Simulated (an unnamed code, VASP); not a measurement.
**Si2Mo: VASP beside the unnamed code**

File INCAR:

```
SYSTEM = Si2Mo
  PREC = Accurate
  ENCUT = 520
  EDIFF = 1E-6
  ISMEAR = 0
  SIGMA = 0.15
  LREAL = .False.
  LASPH = .True.
  NELM = 80
  ALGO = Normal
  ISIF = 2
  LWAVE = .False.
  LCHARG = .False.
  GGA = PS
  NBANDS = 18
```

Contents of KPOINTS:

```
regular mesh
0
Gamma
  20 20 20
  0 0 0
```

POSCAR

```
Si2Mo
1.0
   -1.5950350850      1.5950350850      3.9106920018
    1.5950350850     -1.5950350850      3.9106920018
    1.5950350850      1.5950350850     -3.9106920018
Si Mo
2 1
Direct
    0.2380839870      0.4320353424      0.0000000000
    0.5679646576      0.7619160130      0.0000000000
    0.0000000000      0.0000000000      0.0000000000
```

Input for the unnamed code:

```yaml
crystal:
  lattice:
    - [-1.595035085, 1.595035085, 3.9106920018]
    - [1.595035085, -1.595035085, 3.9106920018]
    - [1.595035085, 1.595035085, -3.9106920018]
  atoms:
    - { symbol: Si, position: [0.238083987, 0.4320353424, 0.0] }
    - { symbol: Si, position: [0.5679646576, 0.761916013, 0.0] }
    - { symbol: Mo, position: [0.0, 0.0, 0.0] }
basis:
  ecutwfc: 420
kpoints:
  mp_grid: { grid: [20, 20, 20] }
hamiltonian:
  xc: pbesol
scf:
  occupations: { method: gaussian, width: 0.15 }
output:
  forces: true
  stress: true
  eigenvalues: true
```

Change from the starting cell: all Si atoms moved +0.438 Å, as atom 1 along Cartesian [1 -1 0].

Alike in both runs: task single point; functional PBEsol; k mesh 20 × 20 × 20; occupations gaussian, width 0.15 eV; no spin polarisation.

```csv
,VASP,unnamed code
version,VASP 6.6.1,unnamed code
potentials or method,"VASP PAW PBE potentials, release 64 (Si, Mo_sv)","scalar-relativistic, plane waves, PAW"
plane-wave cutoff (eV),520,420
valence electrons in the cell,22,22
```

|  | VASP | unnamed code | unnamed code less VASP |
| --- | --- | --- | --- |
| gap on the k mesh at the Fermi level (eV) | none | none | - |
| pressure (GPa) | 15.0 | 14.6 | -0.45 |
| traceless stress, the component that is largest in VASP (GPa) | -17.11 | -16.96 | +0.153 |
| rms of the force components (eV/Å) | 2.757 | 2.729 | -0.0274 |

VASP's potentials were made for PBE, not for PBEsol. Atom by atom the forces differ by 0.028 eV/Å (rms over components). A gap of «none» marks a metal or a gap that the smearing closes. The functional is the same, so the differences come from potentials, cutoffs and numerics.

How long it took:

- unnamed code: 40 s of wall time on 1 thread of an Intel Xeon Platinum 8488C (Sapphire Rapids), started by `dft run input.yaml --threads 1 --pin off --max-ram 2560MiB --backend cpu --events-out ev --progress --plain --runs-dir out`.

Each run was timed once on a shared host, so it is rough. A time includes anything else that the run computed. The unnamed code was a development build. These times show the scale of the cost.
